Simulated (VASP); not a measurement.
# GaP (Imm2) in VASP: single point with PBEsol

Aim: the single point of GaP with PBEsol.

Everything below comes from runs of VASP 6.6.1. Logs are shortened: lines on timing, memory, paths and dates and some standing lists are left out, and cuts for length are marked.

### 1 The cell of the first run

The structure is orthorhombic, space group Imm2 (No. 44). The conventional cell has a = 3.845 Å, b = 3.884 Å, c = 5.415 Å, α = 90.00°, β = 90.00°, γ = 90.00°. Within 3.1 Å of Ga (site symmetry mm2) lie 4 P at 2.36 Å. P (site symmetry mm2) has 4 Ga at 2.36 Å within 3.1 Å.

### 2 Single point, PBEsol

Input file INCAR:

```
  PREC = Accurate
  ENCUT = 500
  EDIFF = 1E-6
  ISMEAR = 0
  SIGMA = 0.01
  LREAL = False
  LASPH = True
  NELM = 120
  ALGO = Normal
  ISIF = 2
  LWAVE = False
  LCHARG = False
  GGA = PS
  NBANDS = 16
  GGA_COMPAT = False
```

Input file KPOINTS:

```
regular mesh
0
Gamma
  8 8 8
```

Input file POSCAR:

```
GaP
1.0
    0.0137975425      2.7328339732      2.7074623671
    2.7328339732      0.0137975425      2.7074623671
    2.7466315157      2.7466315157      0.0000000000
Ga P
1 1
Direct
    0.0007247021      0.0007247021     -0.0007247021
    0.2492752979      0.2492752979      0.2507247021
```

Potentials or basis: VASP PAW PBE potentials, release 64 (Ga_d, P).

Started as:

```
> cat potpaw_PBE.64/Ga_d/POTCAR potpaw_PBE.64/P/POTCAR > POTCAR
> mpirun -np 1 vasp_std > vasp.out
```

OUTCAR:

```text
PREC = Accurate
   ENCUT = 500
   EDIFF = 1E-6
   ISMEAR = 0
   LREAL = False
   LASPH = True
   NELM = 120
   ISIF = 2
   GGA = PS

 ion  position               nearest neighbor table
   1  0.001  0.001  0.999-   2 2.36   2 2.36   2 2.36   2 2.36
   2  0.249  0.249  0.251-   1 2.36   1 2.36   1 2.36   1 2.36

  LATTYP: Found a body centered orthorhombic cell.
 ALAT       =     3.8452981969
 B/A-ratio  =     1.0101488471
 C/A-ratio  =     1.4081937101

  Lattice vectors:

 A1 = (   2.7328339732,   0.0137975425,  -2.7074623671)
 A2 = (  -2.7328339732,  -0.0137975425,  -2.7074623671)
 A3 = (   0.0137975425,   2.7328339732,   2.7074623671)

Analysis of symmetry for initial positions (statically):
=====================================================================
 Subroutine PRICEL returns:
 Original cell was already a primitive cell.

 Routine SETGRP: Setting up the symmetry group for a
 body centered orthorhombic supercell.

 Subroutine GETGRP returns: Found  4 space group operations
 (whereof  4 operations were pure point group operations)
 out of a pool of  8 trial point group operations.

The static configuration has the point symmetry C_2v.

Analysis of symmetry for dynamics (positions and initial velocities):
=====================================================================
 Subroutine PRICEL returns:
 Original cell was already a primitive cell.

 Routine SETGRP: Setting up the symmetry group for a
 body centered orthorhombic supercell.

 Subroutine GETGRP returns: Found  4 space group operations
 (whereof  4 operations were pure point group operations)
 out of a pool of  8 trial point group operations.

The dynamic configuration has the point symmetry C_2v.

 Subroutine INISYM returns: Found  4 space group operations
 (whereof  4 operations are pure point group operations),
 and found     1 'primitive' translations

----------------------------------------------------------------------------------------

                                     Primitive cell

  volume of cell :      40.4397

  direct lattice vectors                    reciprocal lattice vectors
     0.013797542  2.732833973  2.707462367    -0.183888673  0.183888673  0.184674774
     2.732833973  0.013797542  2.707462367     0.183888673 -0.183888673  0.184674774
     2.746631516  2.746631516  0.000000000     0.182041165  0.182041165 -0.184674774

  length of vectors
     3.846937011  3.846937011  3.884323540     0.318959025  0.318959025  0.316832358

  position of ions in fractional coordinates (direct lattice)
     0.000724702  0.000724702  0.999275298
     0.249275298  0.249275298  0.250724702

  ion indices of the primitive-cell ions
   primitive index   ion index
                 1           1
                 2           2

----------------------------------------------------------------------------------------

 KPOINTS: regular mesh

Automatic generation of k-mesh.
 Grid dimensions read from file:
 generate k-points for:    8    8    8

 Generating k-lattice:

  Cartesian coordinates                     Fractional coordinates (reciprocal lattice)
    -0.022986084  0.022986084  0.023084347     0.125000000  0.000000000  0.000000000
     0.022986084 -0.022986084  0.023084347     0.000000000  0.125000000  0.000000000
     0.022755146  0.022755146 -0.023084347     0.000000000  0.000000000  0.125000000

  Length of vectors
     0.039869878  0.039869878  0.039604045

  Shift w.r.t. Gamma in fractional coordinates (k-lattice)
     0.000000000  0.000000000  0.000000000

 Subroutine IBZKPT returns following result:
 ===========================================

 Found     95 irreducible k-points:

 Following reciprocal coordinates:
            Coordinates               Weight
  0.000000  0.000000  0.000000      1.000000
  0.125000  0.000000  0.000000      4.000000
  0.250000  0.000000  0.000000      4.000000
  0.375000  0.000000  0.000000      4.000000
  0.500000  0.000000  0.000000      2.000000
  0.125000  0.125000  0.000000      2.000000
[... 16 lines left out ...]
  0.125000 -0.000000  0.125000      4.000000
  0.250000  0.000000  0.125000      8.000000
 [... further k-points ...]
   k-points           NKPTS =     95   k-points in BZ     NKDIM =     95   number of bands    NBANDS=     16
   number of dos      NEDOS =    301   number of ions     NIONS =      2
   total plane-waves  NPLWV =  21952
   dimension x,y,z NGX =    28 NGY =   28 NGZ =   28
   dimension x,y,z NGXF=    56 NGYF=   56 NGZF=   56
   ions per type =               1   1
   NGX,Y,Z   is equivalent  to a cutoff of  12.10, 12.10, 11.98 a.u.
   NGXF,Y,Z  is equivalent  to a cutoff of  24.20, 24.20, 23.97 a.u.
 SYSTEM =  unknown system
   PREC   = accura    normal or accurate (medium, high low for compatibility)
   ISTART =      0    job   : 0-new  1-cont  2-samecut
   ICHARG =      2    charge: 1-file 2-atom 10-const
   ISPIN  =      1    spin polarized calculation?
   LNONCOLLINEAR =      F non collinear calculations
   LSORBIT =      F    spin-orbit coupling
   LASPH  =      T    aspherical Exc in radial PAW
   ENCUT  =  500.0 eV  36.75 Ry    6.06 a.u.   7.01  7.01  7.08*2*pi/ulx,y,z
   NELM   =    120;   NELMIN=  2; NELMDL= -5     # of ELM steps
   EDIFF  = 0.1E-05   stopping-criterion for ELM
   LREAL  =      F    real-space projection
   EDIFFG = 0.1E-04   stopping-criterion for IOM
   NSW    =      0    number of steps for IOM
   IBRION =     -1    ionic relax: 0-MD 1-quasi-New 2-CG
   NFREE  =      0    steps in history (QN), initial steepest desc. (CG)
   ISIF   =      2    stress and relaxation
   ISYM   =      2    0-nonsym 1-usesym 2-fastsym
   POTIM  = 0.5000    time-step for ionic-motion
   TEBEG  =    0.0;   TEEND  =   0.0 temperature during run
   PSTRESS=    0.0 pullay stress
   NELECT =      18.0000    total number of electrons
   NUPDOWN=      -1.0000    fix difference up-down
   EMIN   =  10.00;   EMAX   =-10.00  energy-range for DOS
   EFERMI =   0.00;   METHOD = LEGACY
   ISMEAR =     0;   SIGMA  =   0.01  broadening in eV -4-tet -1-fermi 0-gaus
   EFERMI_NEDOS =   21; number of points for ismear=-14 and -15
   IALGO  =     38    algorithm
   IMIX   =      4    mixing-type and parameters
     AMIX     =   0.40;   BMIX     =  1.00
     AMIX_MAG =   1.60;   BMIX_MAG =  1.00
  volume/ion in A,a.u.               =      20.22       136.45
  Fermi-wavevector in a.u.,A,eV,Ry     =   1.249961  2.362083 21.257769  1.562402
  Thomas-Fermi vector in A             =   2.383977
   LORBIT       =      0    0 simple, 1 ext, 2 COOP (PROOUT), +10 PAW based schemes
   GGA     = PS    functional components
   LHFCALC =     F    Hartree Fock is set to
   AEXX    =    0.0000 exact exchange contribution
   IVDW    =     0    specifies the selected vdW correction
   LEPSILON=     F    determine dielectric tensor
   LRPA    =     F    only Hartree local field effects (RPA)
 non-spin polarized calculation
 Gauss-broadening in eV      SIGMA  =   0.01
  energy-cutoff  :      500.00
  volume of cell :       40.44
 maximum number of plane-waves:      1040
   NGX = 13   NGY = 13   NGZ = 15

 number of electron      18.0000014 magnetization

 Free energy of the ion-electron system (eV)
  ---------------------------------------------------
  ext. energy  EPLUGINS =         0.00000000
  ---------------------------------------------------
  free energy    TOTEN  =        -9.91923027 eV

  energy without entropy =       -9.91923027  energy(sigma->0) =       -9.91923027

 E-fermi :   4.6958     XC(G=0): -10.0261

 val. band max:        4.6125322708   @ k =   0.0000   0.0000   0.0000
 cond. band min:       6.0194559277   @ k =   0.5000   0.5000   0.0000
 fundamental gap:      1.4069236569
 Fermi energy:         4.6957565716

 k-point     1 :       0.0000    0.0000    0.0000
  band No.  band energies     occupation
      1      -9.9649      2.00000
      2      -9.9644      2.00000
      3      -9.9619      2.00000
      4      -9.8634      2.00000
      5      -9.8621      2.00000
      6      -7.9525      2.00000
[... 8 lines left out ...]
     15      14.2680      0.00000
     16      14.4357      0.00000

 k-point     2 :       0.1250    0.0000    0.0000
  band No.  band energies     occupation
      1      -9.9782      2.00000
      2      -9.9595      2.00000
      3      -9.9580      2.00000
      4      -9.8635      2.00000
      5      -9.8622      2.00000
      6      -7.7467      2.00000
[... 8 lines left out ...]
     15      13.7572      0.00000
     16      14.0867      0.00000

 k-point     3 :       0.2500    0.0000    0.0000
  band No.  band energies     occupation
      1     -10.0093      2.00000
      2      -9.9492      2.00000
      3      -9.9478      2.00000
      4      -9.8622      2.00000
      5      -9.8608      2.00000
      6      -7.1628      2.00000
[... 8 lines left out ...]
     15      13.5460      0.00000
     16      14.2784      0.00000

 k-point     4 :       0.3750    0.0000    0.0000
  band No.  band energies     occupation
      1     -10.0373      2.00000
      2      -9.9414      2.00000
      3      -9.9400      2.00000
      4      -9.8584      2.00000
      5      -9.8568      2.00000
      6      -6.3439      2.00000
[... 8 lines left out ...]
     15      14.6744      0.00000
     16      14.7536      0.00000
[... 324 lines left out ...]
 k-point    22 :       0.0000    0.0000    0.1250
  band No.  band energies     occupation
      1      -9.9773      2.00000
      2      -9.9602      2.00000
      3      -9.9581      2.00000
      4      -9.8636      2.00000
      5      -9.8620      2.00000
      6      -7.7502      2.00000
[... 8 lines left out ...]
     15      13.7457      0.00000
     16      14.0634      0.00000

 k-point    23 :       0.1250   -0.0000    0.1250
  band No.  band energies     occupation
      1      -9.9873      2.00000
      2      -9.9552      2.00000
      3      -9.9529      2.00000
      4      -9.8666      2.00000
      5      -9.8599      2.00000
      6      -7.6823      2.00000
[... 8 lines left out ...]
     15      14.4274      0.00000
     16      14.6393      0.00000

 k-point    24 :       0.2500    0.0000    0.1250
  band No.  band energies     occupation
      1     -10.0117      2.00000
      2      -9.9458      2.00000
      3      -9.9429      2.00000
      4      -9.8697      2.00000
      5      -9.8568      2.00000
      6      -7.2238      2.00000
[... 8 lines left out ...]
     15      14.5854      0.00000
     16      15.5222      0.00000

 [... further k-points ...]
[... 5 lines left out ...]
  --------------------------------------------------------------------------------------
  -------------------------------------------------------------------------------------
  Total       -0.2008392     -0.2008392     -0.0289497     -0.1675520      0.0000000      0.0000000
  in kB       -7.9570337     -7.9570337     -1.1469567     -6.6382297      0.0000000      0.0000000
  external PRESSURE =      -5.6870080 kB  Pullay stress =       0.0000000 kB

 VOLUME and BASIS-vectors are now :
 -----------------------------------------------------------------------------
  energy-cutoff  :      500.00
  volume of cell :       40.44
      direct lattice vectors                 reciprocal lattice vectors
     0.013797542  2.732833973  2.707462367    -0.183888673  0.183888673  0.184674774
     2.732833973  0.013797542  2.707462367     0.183888673 -0.183888673  0.184674774
     2.746631516  2.746631516  0.000000000     0.182041165  0.182041165 -0.184674774

 POSITION                                       TOTAL-FORCE (eV/Angst)
 -----------------------------------------------------------------------------------
      2.74663      2.74663      0.00392         0.000000      0.000000     -0.002683
      1.37332      1.37332      1.34981         0.000000      0.000000      0.002683
 -----------------------------------------------------------------------------------
    total drift:                                0.000001      0.000001     -0.000269

  FREE ENERGIE OF THE ION-ELECTRON SYSTEM (eV)
  ---------------------------------------------------
  free  energy   TOTEN  =        -9.9192302656 eV

  energy  without entropy=       -9.9192302656  energy(sigma->0) =       -9.91923027
```

Wall time 38 s (1 thread of Intel Xeon Platinum 8488C (Sapphire Rapids), shared host); peak memory 0.19 GiB.

What came out:

```yaml
Free_energy: -9.9192 eV
Pressure: -0.6 GPa
Band_gap_on_the_k_mesh: 1.41 eV (least direct gap 1.72 eV)
```

Forces on the atoms (eV/Å):
```
Ga   0.000  0.000 -0.003
P    0.000  0.000  0.003
```

Caveat: the PAW data sets were made with another functional, which shifts forces and pressure a little. A k mesh can miss the band edges.
